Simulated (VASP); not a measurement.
# HfZr3S8 (P-3m1) in VASP: notebook, part 2 of 2

VASP 6.6.1. The steps go on from the part before.

## Step 3: Single point, PBE

This run uses another cell than the first one, of 26.21 Å³/atom.

The input, INCAR:

```
SYSTEM = HfZr3S8
ALGO = Normal ; EDIFF = 1E-6
ENCUT = 520 ; GGA = PE
ISIF = 2 ; ISMEAR = 0
LASPH = .True. ; LCHARG = .True.
LELF = .True. ; LREAL = .False.
LVHAR = .True. ; LWAVE = .False.
NBANDS = 59 ; NELM = 80
PREC = Accurate ; SIGMA = 0.1
```

The input, KPOINTS:

```
k-points
0
Gamma
  6 6 1
  0 0 0
```

The input, POSCAR:

```
HfZr3S8
1.0
    3.6805712405      0.0000000000      0.0000000000
   -1.8402856202      3.1874681947      0.0000000000
    0.0000000000      0.0000000000     26.8062493856
Zr Hf S
3 1 8
Direct
    0.0000000000      0.0000000000      0.0000000000
    0.0000000000      0.0000000000      0.2497403219
    0.0000000000      0.0000000000      0.7502596781
    0.0000000000      0.0000000000      0.5000000000
    0.6666666667      0.3333333333      0.1956867592
    0.6666666667      0.3333333333      0.4465848998
    0.6666666667      0.3333333333      0.6962049968
    0.6666666667      0.3333333333      0.9459448225
    0.3333333333      0.6666666667      0.0540551775
    0.3333333333      0.6666666667      0.3037950032
    0.3333333333      0.6666666667      0.5534151002
    0.3333333333      0.6666666667      0.8043132408
```

Potentials or basis: VASP PAW PBE potentials, release 64 (Zr_sv, Hf_pv, S).

Command:

```bash
$ cat potpaw_PBE.64/Zr_sv/POTCAR potpaw_PBE.64/Hf_pv/POTCAR potpaw_PBE.64/S/POTCAR > POTCAR
$ mpirun -np 1 vasp_std > vasp.out
```

Wall time 2.8 min (1 thread of Intel Xeon Platinum 8124M at 3.00GHz (Skylake/Cascade Lake), shared host); peak memory 0.46 GiB.

It converged, with:

```yaml
Free_energy: -87.2170 eV
Pressure: -0.1 GPa
Largest_force: 0.058 eV/Å
Band_gap_on_the_k_mesh: 1.13 eV (least direct gap 1.68 eV)
```

Forces in eV/Å, atoms in the order of the input:
```
Zr   0.000  0.000  0.000
Zr   0.000  0.000  0.000
Zr   0.000  0.000  0.000
Hf   0.000  0.000  0.000
S    0.000  0.000 -0.015
S    0.000  0.000  0.058
S    0.000  0.000 -0.014
S    0.000  0.000 -0.014
S    0.000  0.000  0.014
S    0.000  0.000  0.014
S    0.000  0.000 -0.058
S    0.000  0.000  0.015
```

Stress tensor (GPa, compression positive):
```
-0.15  0.00  0.00
 0.00 -0.15  0.00
 0.00  0.00 -0.03
```

Levels at points of the mesh, in eV from the valence-band top:
```
           k point  band 43  band 44  band 45  band 46  band 47  band 48  band 49  band 50  band 51  band 52
(0.00, 0.00, 0.00)    -0.02    -0.01    -0.01     0.00     0.00     1.68     1.68     1.68     1.68     1.68
(0.50, 0.00, 0.00)    -1.08    -0.97    -0.95    -0.93    -0.91     1.13     1.18     1.21     1.38     3.36
```

Caveat: spin-orbit coupling is left out, which moves the levels of the heavy elements; this functional lacks dispersion, which binds layers or chains, so the pressure and a relaxed spacing across them are unreliable. A k mesh can miss the band edges.

## Step 4: Relaxation of cell and atoms, PBE

The input, INCAR:

```
SYSTEM = HfZr3S8
PREC = Accurate
ENCUT = 600
EDIFF = 1E-6
ISMEAR = 0
SIGMA = 0.1
LREAL = .False.
LASPH = .True.
NELM = 100
ALGO = Normal
ISIF = 3
LWAVE = .False.
LCHARG = .False.
GGA = PE
IBRION = 2
NSW = 90
EDIFFG = -0.04
```

The input, KPOINTS:

```
Automatic mesh
0
Gamma
  6 6 1
  0 0 0
```

The input, POSCAR:

```
HfZr3S8
1.0
    3.5760147800      0.0000000000      0.0000000000
   -1.7880073900      3.0969196400      0.0000000000
    0.0000000000      0.0000000000     23.4090947500
Zr Hf S
3 1 8
Direct
    0.0000000000      0.0000000000      0.0000000000
    0.0000000000      0.0000000000      0.2500000000
    0.0000000000      0.0000000000      0.7500000000
    0.0000000000      0.0000000000      0.5000000000
    0.6666666700      0.3333333300      0.1905225100
    0.6666666700      0.3333333300      0.4405225100
    0.6666666700      0.3333333300      0.6905225100
    0.6666666700      0.3333333300      0.9405225100
    0.3333333300      0.6666666700      0.0594774900
    0.3333333300      0.6666666700      0.3094774900
    0.3333333300      0.6666666700      0.5594774900
    0.3333333300      0.6666666700      0.8094774900
```

Command:

```bash
$ cat potpaw_PBE.64/Zr_sv/POTCAR potpaw_PBE.64/Hf_pv/POTCAR potpaw_PBE.64/S/POTCAR > POTCAR
$ mpirun -np 1 vasp_std > vasp.out
```

Run time: 41 min. Hardware: 1 thread of Intel Xeon Platinum 8124M at 3.00GHz (Skylake/Cascade Lake), shared host; peak memory 0.52 GiB.

The run converged. Its results:

- Free energy: -87.2051 eV
- Relaxed volume: 25.88 Å³/atom
- Relaxed cell: a = 3.677 Å, b = 3.677 Å, c = 26.518 Å, α = 90.00°, β = 90.00°, γ = 120.00°
- Space group after relaxing (to 0.1 Å): P-3m1 (No. 164)
- Energy gained by relaxing: 68.5 meV/atom
- Ionic steps: 21
- Pressure after relaxing: 0.0 GPa
- Largest force after relaxing: 0.026 eV/Å
- Band gap on the k mesh: 1.11 eV (least direct gap 1.68 eV)

Forces on the atoms (eV/Å):
```
Zr   0.000  0.000  0.000
Zr   0.000  0.000  0.015
Zr   0.000  0.000 -0.015
Hf   0.000  0.000  0.000
S    0.000  0.000 -0.007
S    0.000  0.000 -0.026
S    0.000  0.000  0.008
S    0.000  0.000  0.008
S    0.000  0.000 -0.008
S    0.000  0.000 -0.008
S    0.000  0.000  0.026
S    0.000  0.000  0.007
```

The path:
```
step  energy change (eV)  largest force (eV/Å)  pressure (GPa)  volume (Å³)
   1              0.0000                1.2735           10.20       259.25
   2              0.5844                1.6106           -9.32       314.38
   3             -0.7404                0.3022           -0.13       281.00
   4             -0.7412                0.2711            0.11       280.37
   5             -0.7410                0.2494            0.27       279.94
   6             -0.7490                0.1682            0.26       280.81
   7             -0.7629                0.1130            0.22       283.42
   8             -0.7644                0.1990            0.21       284.67
   9             -0.7718                0.1524            0.03       286.26
  10             -0.7869                0.1689           -0.45       291.08
  11             -0.7904                0.2547           -1.28       300.78
  12             -0.7933                0.1951           -0.92       296.48
  13             -0.7970                0.1741           -0.82       296.81
  14             -0.8060                0.1316           -0.51       297.80
  15             -0.8137                0.1248            0.12       299.75
  16             -0.8137                0.1246            0.16       299.87
  17             -0.8144                0.1182            0.15       300.33
  18             -0.8163                0.0994            0.12       301.68
  19             -0.8190                0.0604            0.07       304.40
  20             -0.8212                0.0511           -0.02       309.84
  21             -0.8215                0.0255            0.03       310.54
```

Final structure:
```cif
data_structure
_symmetry_space_group_name_H-M 'P 1'
_symmetry_Int_Tables_number 1
_cell_length_a 3.6773
_cell_length_b 3.6773
_cell_length_c 26.5175
_cell_angle_alpha 90.000
_cell_angle_beta 90.000
_cell_angle_gamma 120.000
_cell_volume 310.54
loop_
_atom_site_label
_atom_site_type_symbol
_atom_site_fract_x
_atom_site_fract_y
_atom_site_fract_z
_atom_site_occupancy
Zr1 Zr 0.00000 0.00000 0.00000 1
Zr2 Zr 0.00000 0.00000 0.24993 1
Zr3 Zr 0.00000 0.00000 0.75007 1
Hf1 Hf 0.00000 0.00000 0.50000 1
S1 S 0.66667 0.33333 0.19522 1
S2 S 0.66667 0.33333 0.44623 1
S3 S 0.66667 0.33333 0.69529 1
S4 S 0.66667 0.33333 0.94523 1
S5 S 0.33333 0.66667 0.05477 1
S6 S 0.33333 0.66667 0.30471 1
S7 S 0.33333 0.66667 0.55377 1
S8 S 0.33333 0.66667 0.80478 1
```

Levels at points of the mesh, in eV from the valence-band top:
| k point | band 43 | band 44 | band 45 | band 46 | band 47 | band 48 | band 49 | band 50 | band 51 | band 52 |
| --- | --- | --- | --- | --- | --- | --- | --- | --- | --- | --- |
| (0.00, 0.00, 0.00) | -0.02 | -0.01 | -0.01 | 0.00 | 0.00 | 1.68 | 1.68 | 1.68 | 1.68 | 1.68 |
| (0.50, 0.00, 0.00) | -1.10 | -0.96 | -0.96 | -0.93 | -0.91 | 1.11 | 1.16 | 1.20 | 1.39 | 3.37 |

Caveat: the volume moved by over 15 % at a fixed basis, so the end points are rough; spin-orbit coupling is left out, which moves the levels of the heavy elements; this functional lacks dispersion, which binds layers or chains, so the pressure and a relaxed spacing across them are unreliable. A k mesh can miss the band edges.

## Step 5: Summary

| task | cell | cutoff (eV) | gap on the mesh (eV) | pressure (GPa) | largest force (eV/Å) |
| --- | --- | --- | --- | --- | --- |
| single point | a = 3.576, b = 3.576, c = 23.409 Å, angles 90.0, 90.0, 120.0°, 12 atoms, atomic positions A | 520 | 1.01 | 10.2 | 1.27 |
| single point | a = 3.681, b = 3.681, c = 26.806 Å, angles 90.0, 90.0, 120.0°, 12 atoms, atomic positions B | 520 | 1.13 | -0.1 | 0.06 |
| relaxation of cell and atoms | relaxed from a = 3.576, b = 3.576, c = 23.409 Å, angles 90.0, 90.0, 120.0°, 12 atoms, atomic positions A | 600 | 1.11 | 0.0 | 0.03 |

Alike in all rows: level PBE; potentials or basis VASP PAW PBE potentials, release 64 (Zr_sv, Hf_pv, S); no spin polarisation; k mesh 6 × 6 × 1; smearing gaussian 0.1 eV.

Caveats: spin-orbit coupling is left out, which moves the levels of the heavy elements; this functional lacks dispersion, which binds layers or chains, so the pressure and a relaxed spacing across them are unreliable; the cell stands under pressure (at least some runs); forces of over 1 eV/Å act on the atoms, so gaps and moduli don't describe the material at rest (at least some runs); the volume moved by over 15 % at a fixed basis, so the end points are rough (at least some runs).

Absolute energies hang on the potentials; compare differences alone.
